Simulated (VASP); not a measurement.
# Re (Im-3m) in VASP: relaxation of cell and atoms with PBEsol

Aim: the relaxation of cell and atoms of Re with PBEsol.

All numbers are computed with VASP 6.6.1; they aren't measurements. Logs are shortened: lines on timing, memory, paths and dates and some standing lists are left out, and cuts for length are marked.

### 1 The cell of the first run

It takes space group Im-3m (No. 229, cubic). The conventional cell has a = 3.084 Å, b = 3.084 Å, c = 3.084 Å, α = 90.00°, β = 90.00°, γ = 90.00°. Within 3.5 Å of Re (site symmetry m-3m) lie 14 Re at 2.67 to 3.08 Å.

This isn't the form of Re at room conditions, which is hcp.

### 2 Relaxation of cell and atoms, PBEsol

Contents of INCAR:

```
PREC = Accurate ; ENCUT = 600
EDIFF = 1E-6 ; ISMEAR = 0
SIGMA = 0.1 ; LREAL = False
LASPH = True ; NELM = 60
ALGO = Fast ; ISIF = 3
LWAVE = False ; LCHARG = False
GGA = PS ; IBRION = 2
NSW = 80 ; EDIFFG = -0.01
```

Contents of KPOINTS:

```
regular mesh
0
Gamma
  20 20 20
```

Contents of POSCAR:

```
Re
1.0
   -1.5421215032      1.5421215032      1.5421215032
    1.5421215032     -1.5421215032      1.5421215032
    1.5421215032      1.5421215032     -1.5421215032
Re
1
Direct
    0.0000000000      0.0000000000      0.0000000000
```

Potentials or basis: VASP PAW PBE potentials, release 64 (Re).

Run with:

```
cat potpaw_PBE.64/Re/POTCAR > POTCAR
mpirun -np 1 vasp_std > vasp.out
```

OUTCAR:

```text
PREC = Accurate
   ENCUT = 600
   EDIFF = 1E-6
   ISMEAR = 0
   LREAL = False
   LASPH = True
   NELM = 60
   ISIF = 3
   GGA = PS
   IBRION = 2
   NSW = 80
   EDIFFG = -0.01

 ion  position               nearest neighbor table
   1  0.000  0.000  0.000-

  LATTYP: Found a body centered cubic cell.
 ALAT       =     3.0842430064

  Lattice vectors:

 A1 = (  -1.5421215032,   1.5421215032,   1.5421215032)
 A2 = (   1.5421215032,  -1.5421215032,   1.5421215032)
 A3 = (   1.5421215032,   1.5421215032,  -1.5421215032)

Analysis of symmetry for initial positions (statically):
=====================================================================
 Subroutine PRICEL returns:
 Original cell was already a primitive cell.

 Routine SETGRP: Setting up the symmetry group for a
 body centered cubic supercell.

 Subroutine GETGRP returns: Found 48 space group operations
 (whereof 48 operations were pure point group operations)
 out of a pool of 48 trial point group operations.

The static configuration has the point symmetry O_h .

Analysis of symmetry for dynamics (positions and initial velocities):
=====================================================================
 Subroutine PRICEL returns:
 Original cell was already a primitive cell.

 Routine SETGRP: Setting up the symmetry group for a
 body centered cubic supercell.

 Subroutine GETGRP returns: Found 48 space group operations
 (whereof 48 operations were pure point group operations)
 out of a pool of 48 trial point group operations.

The dynamic configuration has the point symmetry O_h .

 Subroutine INISYM returns: Found 48 space group operations
 (whereof 48 operations are pure point group operations),
 and found     1 'primitive' translations

----------------------------------------------------------------------------------------

                                     Primitive cell

  volume of cell :      14.6695

  direct lattice vectors                    reciprocal lattice vectors
    -1.542121503  1.542121503  1.542121503     0.000000000  0.324228667  0.324228667
     1.542121503 -1.542121503  1.542121503     0.324228667  0.000000000  0.324228667
     1.542121503  1.542121503 -1.542121503     0.324228667  0.324228667  0.000000000

  length of vectors
     2.671032795  2.671032795  2.671032795     0.458528579  0.458528579  0.458528579

  position of ions in fractional coordinates (direct lattice)
     0.000000000  0.000000000  0.000000000

  ion indices of the primitive-cell ions
   primitive index   ion index
                 1           1

----------------------------------------------------------------------------------------

 KPOINTS: regular mesh

Automatic generation of k-mesh.
 Grid dimensions read from file:
 generate k-points for:   20   20   20

 Generating k-lattice:

  Cartesian coordinates                     Fractional coordinates (reciprocal lattice)
     0.000000000  0.016211433  0.016211433     0.050000000  0.000000000  0.000000000
     0.016211433  0.000000000  0.016211433     0.000000000  0.050000000  0.000000000
     0.016211433  0.016211433  0.000000000     0.000000000  0.000000000  0.050000000

  Length of vectors
     0.022926429  0.022926429  0.022926429

  Shift w.r.t. Gamma in fractional coordinates (k-lattice)
     0.000000000  0.000000000  0.000000000

 Subroutine IBZKPT returns following result:
 ===========================================

 Found    256 irreducible k-points:

 Following reciprocal coordinates:
            Coordinates               Weight
  0.000000  0.000000  0.000000      1.000000
  0.050000  0.000000  0.000000     12.000000
  0.100000  0.000000  0.000000     12.000000
  0.150000  0.000000  0.000000     12.000000
  0.200000  0.000000  0.000000     12.000000
  0.250000  0.000000  0.000000     12.000000
[... 16 lines left out ...]
  0.200000  0.100000 -0.000000     48.000000
  0.250000  0.100000  0.000000     48.000000
 [... further k-points ...]
   k-points           NKPTS =    256   k-points in BZ     NKDIM =    256   number of bands    NBANDS=      7
   number of dos      NEDOS =    301   number of ions     NIONS =      1
   total plane-waves  NPLWV =  13824
   dimension x,y,z NGX =    24 NGY =   24 NGZ =   24
   dimension x,y,z NGXF=    48 NGYF=   48 NGZF=   48
   ions per type =               1
   NGX,Y,Z   is equivalent  to a cutoff of  14.94, 14.94, 14.94 a.u.
   NGXF,Y,Z  is equivalent  to a cutoff of  29.88, 29.88, 29.88 a.u.
 SYSTEM =  unknown system
   PREC   = accura    normal or accurate (medium, high low for compatibility)
   ISTART =      0    job   : 0-new  1-cont  2-samecut
   ICHARG =      2    charge: 1-file 2-atom 10-const
   ISPIN  =      1    spin polarized calculation?
   LNONCOLLINEAR =      F non collinear calculations
   LSORBIT =      F    spin-orbit coupling
   LASPH  =      T    aspherical Exc in radial PAW
   ENCUT  =  600.0 eV  44.10 Ry    6.64 a.u.   5.33  5.33  5.33*2*pi/ulx,y,z
   NELM   =     60;   NELMIN=  2; NELMDL= -5     # of ELM steps
   EDIFF  = 0.1E-05   stopping-criterion for ELM
   LREAL  =      F    real-space projection
   EDIFFG = -.1E-01   stopping-criterion for IOM
   NSW    =     80    number of steps for IOM
   IBRION =      2    ionic relax: 0-MD 1-quasi-New 2-CG
   NFREE  =      1    steps in history (QN), initial steepest desc. (CG)
   ISIF   =      3    stress and relaxation
   ISYM   =      2    0-nonsym 1-usesym 2-fastsym
   POTIM  = 0.5000    time-step for ionic-motion
   TEBEG  =    0.0;   TEEND  =   0.0 temperature during run
   PSTRESS=    0.0 pullay stress
   NELECT =       7.0000    total number of electrons
   NUPDOWN=      -1.0000    fix difference up-down
   EMIN   =  10.00;   EMAX   =-10.00  energy-range for DOS
   EFERMI =   0.00;   METHOD = LEGACY
   ISMEAR =     0;   SIGMA  =   0.10  broadening in eV -4-tet -1-fermi 0-gaus
   EFERMI_NEDOS =   21; number of points for ismear=-14 and -15
   IALGO  =     68    algorithm
   IMIX   =      4    mixing-type and parameters
     AMIX     =   0.40;   BMIX     =  1.00
     AMIX_MAG =   1.60;   BMIX_MAG =  1.00
  volume/ion in A,a.u.               =      14.67        98.99
  Fermi-wavevector in a.u.,A,eV,Ry     =   1.279290  2.417507 22.267054  1.636582
  Thomas-Fermi vector in A             =   2.411784
   LORBIT       =      0    0 simple, 1 ext, 2 COOP (PROOUT), +10 PAW based schemes
   GGA     = PS    functional components
   LHFCALC =     F    Hartree Fock is set to
   AEXX    =    0.0000 exact exchange contribution
   IVDW    =     0    specifies the selected vdW correction
   LEPSILON=     F    determine dielectric tensor
   LRPA    =     F    only Hartree local field effects (RPA)
 conjugate gradient relaxation of ions
 non-spin polarized calculation
 RMM-DIIS sequential band-by-band and
 Gauss-broadening in eV      SIGMA  =   0.10
  energy-cutoff  :      600.00
  volume of cell :       14.67
 maximum number of plane-waves:       500
 NGX is ok and might be reduce to    24
   NGX = 11   NGY = 11   NGZ = 11

--------------------------------------- Ionic step        1  -------------------------------------------

 number of electron       7.0000000 magnetization

 Free energy of the ion-electron system (eV)
  ---------------------------------------------------
  ext. energy  EPLUGINS =         0.00000000
  ---------------------------------------------------
  free energy    TOTEN  =       -13.04853311 eV

  energy without entropy =      -13.04378717  energy(sigma->0) =      -13.04616014

------------------------ aborting loop because EDIFF is reached ----------------------------------------

  FORCE on cell =-STRESS in cart. coord.  units (eV):
  Direction    XX          YY          ZZ          XY          YZ          ZX
  --------------------------------------------------------------------------------------
  -------------------------------------------------------------------------------------
  Total        0.0431654      0.0431654      0.0431654      0.0000000     -0.0000000      0.0000000
  in kB        4.7144464      4.7144464      4.7144464      0.0000000     -0.0000000      0.0000000
  external PRESSURE =       4.7144464 kB  Pullay stress =       0.0000000 kB
[... 55 lines left out ...]
  energy  without entropy=      -13.0432829384  energy(sigma->0) =      -13.04567826

--------------------------------------- Ionic step        3  -------------------------------------------

 number of electron       7.0000000 magnetization

 Free energy of the ion-electron system (eV)
  ---------------------------------------------------
  ext. energy  EPLUGINS =         0.00000000
  ---------------------------------------------------
  free energy    TOTEN  =       -13.04855243 eV

  energy without entropy =      -13.04379891  energy(sigma->0) =      -13.04617567

 E-fermi :   8.6784     XC(G=0): -13.8320

 val. band max:        8.6705687954   @ k =   0.2000   0.0500  -0.0000
 cond. band min:       8.6801498544   @ k =  -0.3000   0.3000   0.0500
 fundamental gap:      0.0095810590
 Fermi energy:         8.6784098666

 k-point     1 :       0.0000    0.0000    0.0000
  band No.  band energies     occupation
      1      -2.1604      2.00000
      2       5.9466      2.00000
      3       5.9466      2.00000
      4       5.9466      2.00000
      5       9.4273      0.00000
      6       9.4273      0.00000
      7      24.2697      0.00000
[... 221 lines left out ...]
 k-point    24 :       0.2500    0.1000    0.0000
  band No.  band energies     occupation
      1       1.1823      2.00000
      2       4.3853      2.00000
      3       5.2929      2.00000
      4       8.7251      0.50909
      5      10.0060      0.00000
      6      10.4527      0.00000
      7      22.8945      0.00000

 [... further k-points ...]

------------------------ aborting loop because EDIFF is reached ----------------------------------------

  FORCE on cell =-STRESS in cart. coord.  units (eV):
  Direction    XX          YY          ZZ          XY          YZ          ZX
  --------------------------------------------------------------------------------------
  -------------------------------------------------------------------------------------
  Total        0.0005638      0.0005638      0.0005638     -0.0000000     -0.0000000      0.0000000
  in kB        0.0615123      0.0615123      0.0615123     -0.0000000     -0.0000000      0.0000000
  external PRESSURE =       0.0615123 kB  Pullay stress =       0.0000000 kB
[... 16 lines left out ...]
  FREE ENERGIE OF THE ION-ELECTRON SYSTEM (eV)
  ---------------------------------------------------
  free  energy   TOTEN  =       -13.0485524346 eV

  energy  without entropy=      -13.0437989076  energy(sigma->0) =      -13.04617567

 reached required accuracy - stopping structural energy minimisation
```

It took 82 s on 1 thread of Intel Xeon 8259CL, shared host; peak memory 0.18 GiB.

What came out:

| Item | Value |
| --- | --- |
| Free energy | -13.0486 eV |
| Relaxed volume | 14.69 Å³/atom |
| Relaxed cell | a = 2.672 Å, b = 2.672 Å, c = 2.672 Å, α = 109.47°, β = 109.47°, γ = 109.47° |
| Space group after relaxing (to 0.1 Å) | Im-3m (No. 229) |
| Energy gained by relaxing | 0.0 meV/atom |
| Ionic steps | 3 |
| Pressure after relaxing | 0.0 GPa |
| Band gap on the k mesh | zero (an odd number of electrons rules out a gap without spin polarisation) |

Final structure:
```
CELL_PARAMETERS angstrom
-1.54268 1.54268 1.54268
1.54268 -1.54268 1.54268
1.54268 1.54268 -1.54268
ATOMIC_POSITIONS crystal
Re 0.00000 0.00000 0.00000
```

Caveat: the PAW data sets were made with another functional, which shifts forces and pressure a little; spin-orbit coupling is left out, which moves the levels of the heavy elements.
